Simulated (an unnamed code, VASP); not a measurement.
# WSe2: VASP beside the unnamed code

```
CELL_PARAMETERS angstrom
3.27110 0.00000 0.00000
-1.63555 2.83285 0.00000
0.00000 0.00000 13.22367
ATOMIC_POSITIONS crystal
W 0.66667 0.33333 0.75000
W 0.33333 0.66667 0.25000
Se 0.33333 0.66667 0.87661
Se 0.66667 0.33333 0.37661
Se 0.33333 0.66667 0.62339
Se 0.66667 0.33333 0.12339
```

Alike in both runs: functional PBEsol; k mesh 12 × 12 × 2; occupations gaussian, width 0.02 eV; no spin polarisation.

The unnamed code relaxed the structure, and its values are those at the end. VASP's run is a single point on that final structure, the one shown.

```csv
,VASP,unnamed code
version,VASP 6.6.1,unnamed code
potentials or method,"VASP PAW PBE potentials, release 64 (W_sv, Se)","scalar-relativistic, plane waves, PAW"
plane-wave cutoff (eV),520,420
valence electrons in the cell,52,92
```

|  | VASP | unnamed code | unnamed code less VASP |
| --- | --- | --- | --- |
| gap on the k mesh at the Fermi level (eV) | 1.04 | 1.04 | +0.005 |
| least direct gap on the mesh (eV) | 1.59 | 1.60 | +0.004 |
| pressure (GPa) | 0.4 | 0.0 | -0.42 |
| rms of the force components (eV/Å) | 0.028 | 0.000 | -0.0283 |

VASP's potentials were made for PBE, not for PBEsol. VASP's potentials hold 52 valence electrons a cell and the unnamed code's 92, so a difference there can come from the potentials and not from the codes.

Spin-orbit coupling is off throughout.

Run times:

|  | VASP | unnamed code |
| --- | --- | --- |
| wall time | not given | 173 s |
| run on | 1 core | 1 thread |
| processor | AMD EPYC 9R45 (Zen 5) | Intel Xeon at 2.5 GHz (Skylake/Cascade Lake) |
| launch command | `mpirun -np 1 vasp_std > vasp.out` | `dft run input.yaml --threads 1 --pin off --max-ram 2560MiB --backend cpu --events-out ev --progress --plain --runs-dir out` |

Each run was timed once on a host shared with other jobs, which can slow it. The unnamed code's time covers its whole relaxation, of 7 steps. The unnamed code was a development build. These times show the scale of the cost.
